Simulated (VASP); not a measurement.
## Ca3Mg13S16: single point with HSE06

Crystal: Ca3Mg13S16.

```xyz
64
Lattice="10.5521 0.0000 0.0000 0.0000 10.5521 0.0000 0.0000 0.0000 10.5521" Properties=species:S:1:pos:R:3 pbc="T T T"
S     2.7308    0.0073   10.5483
S     2.6503    0.0023    5.2742
S     2.6483    5.2836   10.5368
S     2.6400    5.2792    5.2805
S     7.8139    0.0077   10.5409
S     7.8974    0.0031    5.2839
S     7.8996    5.2852   10.4498
S     7.9053    5.2782    5.3693
S    10.4489    2.7417   10.5251
S    10.5299    2.6609    5.3004
S    10.4574    7.8323   10.4625
S    10.5301    7.8999    5.3737
S     5.3781    2.6627   10.4541
S     5.2920    2.6453    5.3716
S     5.3823    7.9024   10.5235
S     5.2955    7.9109    5.3014
S     0.0155    0.0842    2.7311
S     0.0082    0.0153    7.8170
S     0.0938    5.1930    2.6440
S     0.0181    5.2732    7.9024
S     5.2549   10.4666    2.6487
S     5.2673   10.5482    7.9020
S     5.1774    5.3621    2.6363
S     5.2568    5.2910    7.9088
S     2.5518    2.6225    2.7362
S     2.6277    2.6385    7.8075
S     2.7175    7.9318    2.7369
S     2.6455    7.9264    7.8096
S     7.9991    2.5438    2.6510
S     7.9270    2.6264    7.8958
S     7.8287    8.0113    2.6503
S     7.9072    7.9386    7.8984
Ca   10.5206    0.0246   10.5331
Ca    2.6367    2.6558   10.5276
Ca    2.6741    7.9116   10.5314
Ca    7.9106    5.2778    2.6368
Ca   10.5510    7.9169    2.6747
Ca    5.2755    2.6230    2.6555
Mg   10.5494    0.0235    5.2895
Mg   10.5371    5.2726   10.5067
Mg    0.0136    5.2658    5.3120
Mg    5.2926   10.5361   10.5251
Mg    5.2745   10.5376    5.2952
Mg    5.2864    5.2984   10.5078
Mg    5.2597    5.2957    5.3137
Mg    2.6211    2.6408    5.2863
Mg    2.6589    7.9182    5.2882
Mg    7.9119    2.6442   10.5037
Mg    7.9251    2.6259    5.3103
Mg    7.8935    7.9209   10.5066
Mg    7.8977    7.9342    5.3114
Mg    2.6526    0.0021    2.6877
Mg    2.6531    0.0046    7.8578
Mg    2.6368    5.2793    2.6710
Mg    2.6391    5.2808    7.8767
Mg    7.8887    0.0014    2.6601
Mg    7.8915    0.0061    7.8884
Mg    7.9102    5.2818    7.9060
Mg   10.5503    2.6407    2.6838
Mg   10.5355    2.6589    7.8784
Mg   10.5338    7.9028    7.8889
Mg    5.2947    2.6438    7.8978
Mg    5.2763    7.9265    2.6642
Mg    5.2932    7.9187    7.8945
```

- Program: VASP 6.6.1
- Task: single point
- Functional: HSE06
- Potentials or basis: VASP PAW PBE potentials, release 64 (S, Ca_sv, Mg)
- Cutoff: 520 eV
- k mesh: 1 × 1 × 1
- Occupations: fermi-dirac, width 0.05 eV
- Spin: no spin polarisation
- Dipole correction: no
- Grid for exact exchange (PRECFOCK): Fast
- Further INCAR settings: LREAL = Auto; ALGO = Normal; EDIFF = 1e-07; NBANDS = 190
- Share of exact exchange: 0.25
- Screening parameter: 0.2079 1/Å

```
Pressure               : 1.0 GPa
Largest force          : 0.166 eV/Å
Band gap on the k mesh : 4.00 eV
```

Forces on the atoms (eV/Å):
```
S    0.090  0.002  0.012
S   -0.003  0.005  0.004
S    0.003 -0.003  0.023
S    0.011  0.005 -0.009
S   -0.090 -0.006  0.005
S    0.009  0.005 -0.013
S   -0.002 -0.008 -0.062
S    0.003  0.010  0.070
S   -0.092  0.088  0.005
S    0.001  0.000 -0.011
S   -0.103 -0.102 -0.081
S    0.001  0.001  0.084
S    0.084  0.000 -0.064
S    0.011  0.019  0.078
S    0.094 -0.002  0.013
S    0.003 -0.011 -0.010
S    0.018  0.104  0.069
S    0.005 -0.018 -0.078
S    0.091 -0.080 -0.008
S   -0.002  0.011  0.010
S   -0.010 -0.089 -0.019
S   -0.020  0.012  0.012
S   -0.087  0.082 -0.005
S   -0.005 -0.015  0.001
S   -0.091 -0.002  0.067
S   -0.002 -0.019 -0.080
S    0.100  0.012  0.078
S   -0.018  0.004 -0.081
S    0.090 -0.083 -0.006
S   -0.013 -0.003  0.005
S   -0.073  0.087  0.000
S    0.017 -0.005  0.004
Ca  -0.001  0.003 -0.001
Ca  -0.010 -0.002  0.001
Ca  -0.008  0.003 -0.005
Ca  -0.002 -0.001 -0.001
Ca  -0.003  0.000  0.000
Ca   0.001  0.006 -0.006
Mg  -0.001  0.003  0.010
Mg  -0.006 -0.005 -0.023
Mg   0.006 -0.006  0.022
Mg   0.017 -0.009 -0.009
Mg   0.001 -0.010  0.014
Mg   0.011  0.006 -0.023
Mg  -0.009  0.005  0.021
Mg  -0.008 -0.001  0.011
Mg   0.006  0.000  0.009
Mg  -0.003  0.002 -0.022
Mg   0.004 -0.011  0.020
Mg  -0.015  0.004 -0.022
Mg  -0.010  0.008  0.020
Mg   0.010 -0.002  0.034
Mg   0.012  0.003 -0.035
Mg   0.003 -0.003  0.019
Mg   0.002  0.004 -0.020
Mg  -0.013 -0.001  0.014
Mg  -0.008 -0.001 -0.009
Mg  -0.001  0.000 -0.003
Mg  -0.001 -0.003  0.021
Mg  -0.008  0.010 -0.020
Mg  -0.006 -0.005 -0.019
Mg   0.010 -0.001 -0.010
Mg  -0.001  0.006  0.009
Mg   0.011 -0.001 -0.012
```

Stress tensor (GPa, compression positive):
```
 0.85 -0.01  0.00
-0.01  1.30 -0.01
 0.00 -0.01  0.87
```

Levels at points of the mesh, in eV from the valence-band top:
```
           k point  band 148  band 149  band 150  band 151  band 152  band 153  band 154  band 155  band 156  band 157
(0.00, 0.00, 0.00)     -0.61     -0.59     -0.03     -0.02      0.00      4.00      4.17      4.27      4.40      4.44
```

Run time: 10 min on 1 × NVIDIA H100 80GB with 1 thread of AMD EPYC 7R13 Processor (Zen 3), on a shared host, peak memory 1.8 GiB.

Caveat: the k points lie up to 0.60 Å⁻¹ apart; the PAW data sets were made with another functional, which shifts forces and pressure a little. A k mesh can miss the band edges.
